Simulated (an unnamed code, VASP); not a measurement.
BeZnSe2 in VASP and in the unnamed code

File POSCAR:

```
BeZnSe2
1.0
    3.8131242818      0.0000000000      0.0000000000
    0.0000000000      3.8131242818      0.0000000000
    0.0000000000      0.0000000000      5.5906138422
Be Se Zn
1 2 1
Direct
    0.0000000000      0.0000000000      0.0000000000
    0.0000000000      0.5000000000      0.2254708593
    0.5000000000      0.0000000000      0.7745291407
    0.5000000000      0.5000000000      0.5000000000
```

File INCAR.step1:

```
SYSTEM = BeZnSe2
  ALGO = Normal
  EDIFF = 1E-5
  ENCUT = 520
  GGA = PE
  ISIF = 2
  ISMEAR = 0
  LASPH = .True.
  LCHARG = .False.
  LREAL = .False.
  LWAVE = .True.
  NBANDS = 21
  NELM = 100
  PREC = Accurate
  SIGMA = 0.01
```

Contents of INCAR.step2:

```
SYSTEM = BeZnSe2
  ALGO = Normal
  EDIFF = 1E-6
  ENCUT = 520
  GGA = PE
  HFSCREEN = 0.2079
  ISIF = 2
  ISMEAR = 0
  ISTART = 1
  LASPH = .True.
  LCHARG = .False.
  LHFCALC = .True.
  LREAL = .False.
  LWAVE = .False.
  NBANDS = 21
  NELM = 100
  PREC = Accurate
  PRECFOCK = Normal
  SIGMA = 0.01
```

KPOINTS

```
k-points
0
Gamma
  4 4 4
  0 0 0
```

Input for the unnamed code:

```yaml
crystal:
  lattice:
    - [3.8131242818, 0.0, 0.0]
    - [0.0, 3.8131242818, 0.0]
    - [0.0, 0.0, 5.5906138422]
  atoms:
    - { symbol: Be, position: [0.0, 0.0, 0.0] }
    - { symbol: Se, position: [0.0, 0.5, 0.2254708593] }
    - { symbol: Zn, position: [0.5, 0.5, 0.5] }
    - { symbol: Se, position: [0.5, 0.0, 0.7745291407] }
kpoints:
  mp_grid: { grid: [4, 4, 4] }
  band_path:
    path:
      - [0.0, 0.0, 0.0]
      - [0.0, 0.5, 0.0]
      - [0.5, 0.5, 0.0]
      - [0.0, 0.0, 0.5]
      - [0.0, 0.5, 0.5]
      - [0.5, 0.5, 0.5]
    npoints: 1
hamiltonian:
  xc: hse06
scf:
  occupations: { method: fixed }
  n_extra_bands: 5
output:
  forces: true
  stress: true
  eigenvalues: true
  write_density: true
  write_potential: true
  elf: true
  volumetric_format: npy
```

Change from the starting cell: uniaxial_z strain +2.3%.

Alike in both runs: task single point; functional HSE06; k mesh 4 × 4 × 4; no spin polarisation.

|  | VASP | unnamed code |
| --- | --- | --- |
| version | VASP 6.6.1 | unnamed code |
| potentials or method | VASP PAW PBE potentials, release 64 (Be, Se, Zn) | plane waves, PAW |
| plane-wave cutoff (eV) | 520 | 420 |
| occupations | gaussian, width 0.01 eV | fixed |
| valence electrons in the cell | 26 | 46 |

|  | VASP | unnamed code | unnamed code less VASP |
| --- | --- | --- | --- |
| gap on the k mesh at the Fermi level (eV) | 3.35 | 3.35 | +0.005 |
| pressure (GPa) | -1.1 | -1.1 | +0.06 |
| rms of the force components (eV/Å) | 0.075 | 0.070 | -0.0046 |

VASP's potentials hold 26 valence electrons a cell and the unnamed code's 46, so a difference there can come from the potentials and not from the codes. The unnamed code's warnings: stress exchange threshold loose, stress scf threshold loose.

Time and hardware:

|  | VASP | unnamed code |
| --- | --- | --- |
| wall time | not given | 85 s |
| run on | 1 core | 4 threads |
| processor | Intel Xeon Platinum 8488C (Sapphire Rapids) | Arm Neoverse N1 |
| launch command | `mpirun -np 1 vasp_std > vasp.out` | `dft run input.yaml --threads 4 --pin off --max-ram 3686MiB --backend cpu --events-out ev --progress --plain --runs-dir out` |

Each run was timed once on a shared host, so it is rough. A time includes anything else that the run computed. The unnamed code was a development build. These times show the scale of the cost.
